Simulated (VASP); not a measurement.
# TlGa2S4 (I-4) in VASP: notebook

The runs below take TlGa2S4 through single point, with PBE, PBEsol.

Everything below comes from runs of VASP 6.6.1. Logs are shortened: lines on timing, memory, paths and dates and some standing lists are left out, and cuts for length are marked.

## 1. The cell of the first run

The structure is tetragonal, space group I-4 (No. 82). Conventional cell: a = 5.510 Å, b = 5.510 Å, c = 10.294 Å, α = 90.00°, β = 90.00°, γ = 90.00°. Within 3.0 Å of S (site symmetry 1) lie 2 Ga at 2.27 to 2.33 Å and 1 Tl at 2.40 Å. Ga (site symmetry -4) has 4 S at 2.27 Å within 3.0 Å. Within 3.1 Å of Ga (site symmetry -4) lie 4 S at 2.33 Å. Tl (site symmetry -4) has 4 S at 2.40 Å within 3.2 Å.

## 2. Single point, PBE

INCAR

```
ALGO = Normal
EDIFF = 1E-6
ENCUT = 500
GGA = PE
GGA_COMPAT = F
ISIF = 2
ISMEAR = -1
LASPH = T
LCHARG = F
LREAL = F
LWAVE = F
NBANDS = 40
NELM = 120
PREC = Accurate
SIGMA = 0.0648
```

KPOINTS

```
k-points
0
Gamma
  4 4 4
```

POSCAR

```
TlGa2S4
1.0
    0.0000000000      5.5095020000      0.0000000000
    5.5095020000      0.0000000000      0.0000000000
    2.7547510000      2.7547510000     -5.1468710000
S Ga Tl
4 2 1
Direct
    0.3900000000      0.3800000000      0.7400000000
    0.6200000000      0.1300000000      0.2600000000
    0.8700000000      0.8800000000      0.7400000000
    0.1200000000      0.6100000000      0.2600000000
    0.7500000000      0.2500000000      0.5000000000
    0.5000000000      0.5000000000      0.0000000000
    0.0000000000      0.0000000000      0.0000000000
```

Potentials or basis: VASP PAW PBE potentials, release 64 (S, Ga_d, Tl_d).

Run with:

```bash
$ cat potpaw_PBE.64/S/POTCAR potpaw_PBE.64/Ga_d/POTCAR potpaw_PBE.64/Tl_d/POTCAR > POTCAR
$ mpirun -np 1 vasp_std > vasp.out
```

OUTCAR:

```text
EDIFF = 1E-6
   ENCUT = 500
   GGA = PE
   ISIF = 2
   ISMEAR = -1
   LASPH = T
   LREAL = F
   NELM = 120
   PREC = Accurate

 ion  position               nearest neighbor table
   1  0.390  0.380  0.740-   5 2.27   6 2.33   7 2.40
   2  0.620  0.130  0.260-   5 2.27   6 2.33   7 2.40
   3  0.870  0.880  0.740-   5 2.27   6 2.33   7 2.40
   4  0.120  0.610  0.260-   5 2.27   6 2.33   7 2.40
   5  0.750  0.250  0.500-   3 2.27   4 2.27   1 2.27   2 2.27
   6  0.500  0.500  0.000-   1 2.33   2 2.33   3 2.33   4 2.33
   7  0.000  0.000  0.000-   3 2.40   4 2.40   1 2.40   2 2.40

  LATTYP: Found a body centered tetragonal cell.
 ALAT       =     5.5095020000
 C/A-ratio  =     1.8683616051

  Lattice vectors:

 A1 = (  -2.7547510000,   2.7547510000,   5.1468710000)
 A2 = (   2.7547510000,  -2.7547510000,   5.1468710000)
 A3 = (   2.7547510000,   2.7547510000,  -5.1468710000)

Analysis of symmetry for initial positions (statically):
=====================================================================
 Subroutine PRICEL returns:
 Original cell was already a primitive cell.

 Routine SETGRP: Setting up the symmetry group for a
 body centered tetragonal supercell.

 Subroutine GETGRP returns: Found  4 space group operations
 (whereof  4 operations were pure point group operations)
 out of a pool of 16 trial point group operations.

The static configuration has the point symmetry S_4 .

Analysis of symmetry for dynamics (positions and initial velocities):
=====================================================================
 Subroutine PRICEL returns:
 Original cell was already a primitive cell.

 Routine SETGRP: Setting up the symmetry group for a
 body centered tetragonal supercell.

 Subroutine GETGRP returns: Found  4 space group operations
 (whereof  4 operations were pure point group operations)
 out of a pool of 16 trial point group operations.

The dynamic configuration has the point symmetry S_4 .

 Subroutine INISYM returns: Found  4 space group operations
 (whereof  4 operations are pure point group operations),
 and found     1 'primitive' translations

----------------------------------------------------------------------------------------

                                     Primitive cell
[... 89 lines left out ...]
   NELM   =    120;   NELMIN=  2; NELMDL= -5     # of ELM steps
   EDIFF  = 0.1E-05   stopping-criterion for ELM
   LREAL  =      F    real-space projection
   EDIFFG = 0.1E-04   stopping-criterion for IOM
   NSW    =      0    number of steps for IOM
   IBRION =     -1    ionic relax: 0-MD 1-quasi-New 2-CG
   NFREE  =      0    steps in history (QN), initial steepest desc. (CG)
   ISIF   =      2    stress and relaxation
   ISYM   =      2    0-nonsym 1-usesym 2-fastsym
   POTIM  = 0.5000    time-step for ionic-motion
   TEBEG  =    0.0;   TEEND  =   0.0 temperature during run
   PSTRESS=    0.0 pullay stress
   NELECT =      63.0000    total number of electrons
   NUPDOWN=      -1.0000    fix difference up-down
   EMIN   =  10.00;   EMAX   =-10.00  energy-range for DOS
   EFERMI =   0.00;   METHOD = LEGACY
   ISMEAR =    -1;   SIGMA  =   0.06  broadening in eV -4-tet -1-fermi 0-gaus
   EFERMI_NEDOS =   21; number of points for ismear=-14 and -15
   IALGO  =     38    algorithm
   IMIX   =      4    mixing-type and parameters
     AMIX     =   0.40;   BMIX     =  1.00
     AMIX_MAG =   1.60;   BMIX_MAG =  1.00
  volume/ion in A,a.u.               =      22.32       150.61
  Fermi-wavevector in a.u.,A,eV,Ry     =   1.209481  2.285588 19.903202  1.462844
  Thomas-Fermi vector in A             =   2.345057
   LORBIT       =      0    0 simple, 1 ext, 2 COOP (PROOUT), +10 PAW based schemes
   GGA     = PE    functional components
   LHFCALC =     F    Hartree Fock is set to
   AEXX    =    0.0000 exact exchange contribution
   IVDW    =     0    specifies the selected vdW correction
   LEPSILON=     F    determine dielectric tensor
   LRPA    =     F    only Hartree local field effects (RPA)
 non-spin polarized calculation
  energy-cutoff  :      500.00
  volume of cell :      156.23
 maximum number of plane-waves:      3984
   NGX = 21   NGY = 21   NGZ = 23

 number of electron      62.9999991 magnetization

 Free energy of the ion-electron system (eV)
  ---------------------------------------------------
  ext. energy  EPLUGINS =         0.00000000
  ---------------------------------------------------
  free energy    TOTEN  =       -26.12149052 eV

  energy without entropy =      -26.08539244  energy(sigma->0) =      -26.10344148

 E-fermi :   6.1161     XC(G=0):  -9.4394

 val. band max:        6.0907939018   @ k =  -0.2500  -0.2500   0.2500
 cond. band min:       6.1824465014   @ k =   0.5000   0.2500  -0.0000
 fundamental gap:      0.0916525996
 Fermi energy:         6.1161356665

 k-point     1 :       0.0000    0.0000    0.0000
  band No.  band energies     occupation
      1     -10.8391      2.00000
      2     -10.8162      2.00000
      3     -10.8162      2.00000
      4     -10.5757      2.00000
      5     -10.5558      2.00000
      6     -10.5098      2.00000
[... 591 lines left out ...]
     39      10.5012      0.00000
     40      11.1262      0.00000

------------------------ aborting loop because EDIFF is reached ----------------------------------------

  FORCE on cell =-STRESS in cart. coord.  units (eV):
  Direction    XX          YY          ZZ          XY          YZ          ZX
  --------------------------------------------------------------------------------------
  -------------------------------------------------------------------------------------
  Total       12.3470479     12.3470479     10.1456646     -0.0000001     -0.0000000      0.0000000
  in kB      126.6210008    126.6210008    104.0454541     -0.0000014     -0.0000000      0.0000000
  external PRESSURE =     119.0958185 kB  Pullay stress =       0.0000000 kB

 VOLUME and BASIS-vectors are now :
 -----------------------------------------------------------------------------
  energy-cutoff  :      500.00
  volume of cell :      156.23
      direct lattice vectors                 reciprocal lattice vectors
     0.000000000  5.509502000  0.000000000     0.000000000  0.181504608  0.097146402
     5.509502000  0.000000000  0.000000000     0.181504608  0.000000000  0.097146402
     2.754751000  2.754751000 -5.146871000     0.000000000  0.000000000 -0.194292804

 POSITION                                       TOTAL-FORCE (eV/Angst)
 -----------------------------------------------------------------------------------
      4.13213      4.18722     -3.80868         1.563804      1.188218      1.270489
      1.43247      4.13213     -1.33819         1.188218     -1.563804     -1.270489
      6.88688      6.83178     -3.80868        -1.563804     -1.188218      1.270489
      4.07703      1.37738     -1.33819        -1.188218      1.563804     -1.270489
      2.75475      5.50950     -2.57344        -0.000000     -0.000000      0.000000
      2.75475      2.75475      0.00000        -0.000000     -0.000000      0.000000
      0.00000      0.00000      0.00000         0.000000     -0.000000      0.000000
 -----------------------------------------------------------------------------------
    total drift:                               -0.000012     -0.000010      0.000007

  FREE ENERGIE OF THE ION-ELECTRON SYSTEM (eV)
  ---------------------------------------------------
  free  energy   TOTEN  =       -26.1214905225 eV

  energy  without entropy=      -26.0853924406  energy(sigma->0) =      -26.10344148
```

stdout:

```text
POSCAR found type information on POSCAR S GaTl
 POSCAR found :  3 types and       7 ions
 scaLAPACK will be used
 LDA part: xc-table for (Slater+PW92), standard interpolation
 POSCAR, INCAR and KPOINTS ok, starting setup
 FFT: planning ... GRIDC
 FFT: planning ... GRID_SOFT
 FFT: planning ... GRID
 WAVECAR not read
 entering main loop
```

Run time: 2.3 min. Hardware: 1 thread of Intel Xeon (Emerald Rapids), shared host; peak memory 0.3 GiB.

Results:

```yaml
Free_energy: -26.1215 eV
Pressure: 11.9 GPa
Largest_force: 2.339 eV/Å
Band_gap_on_the_k_mesh: zero (an odd number of electrons rules out a gap without spin polarisation)
```

Forces on the atoms (eV/Å):
```
S    1.564  1.188  1.270
S    1.188 -1.564 -1.270
S   -1.564 -1.188  1.270
S   -1.188  1.564 -1.270
Ga   0.000  0.000  0.000
Ga   0.000  0.000  0.000
Tl   0.000  0.000  0.000
```

Levels at points of the mesh, in eV from the Fermi level:
| k point | band 28 | band 29 | band 30 | band 31 | band 32 | band 33 | band 34 | band 35 | band 36 | band 37 |
| --- | --- | --- | --- | --- | --- | --- | --- | --- | --- | --- |
| (0.00, 0.00, 0.00) | -4.76 | -2.92 | -2.92 | -2.84 | -1.38 | 0.38 | 1.03 | 2.23 | 2.89 | 2.89 |
| (0.50, 0.00, 0.00) | -4.18 | -3.88 | -3.77 | -3.24 | 0.62 | 1.30 | 1.44 | 2.06 | 2.85 | 3.00 |
| (0.50, 0.50, 0.00) | -4.12 | -3.48 | -3.36 | -3.06 | -0.87 | 0.66 | 0.67 | 2.95 | 3.21 | 3.21 |
| (0.00, 0.00, 0.50) | -4.51 | -4.27 | -3.58 | -3.58 | 0.12 | 0.56 | 0.62 | 0.69 | 0.69 | 1.43 |

Caveat: the cell stands under pressure; spin-orbit coupling is left out, which moves the levels of the heavy elements; an odd number of electrons without spin polarisation forces a metal; a magnetic or distorted state may lie lower.

## 3. Single point, PBEsol

INCAR

```
SYSTEM = TlGa2S4
PREC = Accurate
ENCUT = 500
EDIFF = 1E-6
ISMEAR = 1
SIGMA = 0.1
LREAL = .FALSE.
LASPH = .TRUE.
NELM = 120
ALGO = Normal
ISIF = 2
LWAVE = .FALSE.
LCHARG = .FALSE.
GGA = PS
NBANDS = 40
GGA_COMPAT = .FALSE.
```

KPOINTS

```
regular mesh
0
G
  4 4 4
  0 0 0
```

POSCAR is that of step 2.

Potentials or basis: VASP PAW PBE potentials, release 64 (S, Ga_d, Tl_d).

Run with:

```bash
$ cat potpaw_PBE.64/S/POTCAR potpaw_PBE.64/Ga_d/POTCAR potpaw_PBE.64/Tl_d/POTCAR > POTCAR
$ mpirun -np 1 vasp_std > vasp.out
```

Wall time 1.8 min (1 thread of Intel Xeon (Emerald Rapids), shared host); peak memory 0.3 GiB.

The run converged. Its results:

```
Free energy            : -28.8373 eV
Pressure               : 8.7 GPa
Largest force          : 2.208 eV/Å
Band gap on the k mesh : zero (an odd number of electrons rules out a gap without spin polarisation)
```

Forces in eV/Å, atoms in the order of the input:
```
S    1.449  1.217  1.139
S    1.217 -1.449 -1.139
S   -1.449 -1.217  1.139
S   -1.217  1.449 -1.139
Ga   0.000  0.000  0.000
Ga   0.000  0.000  0.000
Tl   0.000  0.000  0.000
```

Stress tensor (GPa, compression positive):
```
9.41 0.00 0.00
0.00 9.41 0.00
0.00 0.00 7.13
```

Levels at points of the mesh, in eV from the Fermi level:
| k point | band 28 | band 29 | band 30 | band 31 | band 32 | band 33 | band 34 | band 35 | band 36 | band 37 |
| --- | --- | --- | --- | --- | --- | --- | --- | --- | --- | --- |
| (0.00, 0.00, 0.00) | -4.75 | -2.87 | -2.87 | -2.80 | -1.43 | 0.28 | 0.99 | 2.25 | 2.85 | 2.85 |
| (0.50, 0.00, 0.00) | -4.15 | -3.85 | -3.74 | -3.20 | 0.62 | 1.31 | 1.42 | 1.99 | 2.77 | 2.93 |
| (0.50, 0.50, 0.00) | -4.09 | -3.44 | -3.31 | -3.01 | -0.92 | 0.63 | 0.65 | 2.88 | 3.14 | 3.17 |
| (0.00, 0.00, 0.50) | -4.48 | -4.26 | -3.54 | -3.54 | 0.09 | 0.55 | 0.57 | 0.58 | 0.58 | 1.38 |

Caveat: the cell stands under pressure; the PAW data sets were made with another functional, which shifts forces and pressure a little; spin-orbit coupling is left out, which moves the levels of the heavy elements; an odd number of electrons without spin polarisation forces a metal; a magnetic or distorted state may lie lower.

The gap in the log of VASP goes by the Fermi energy; the results here count the filled bands.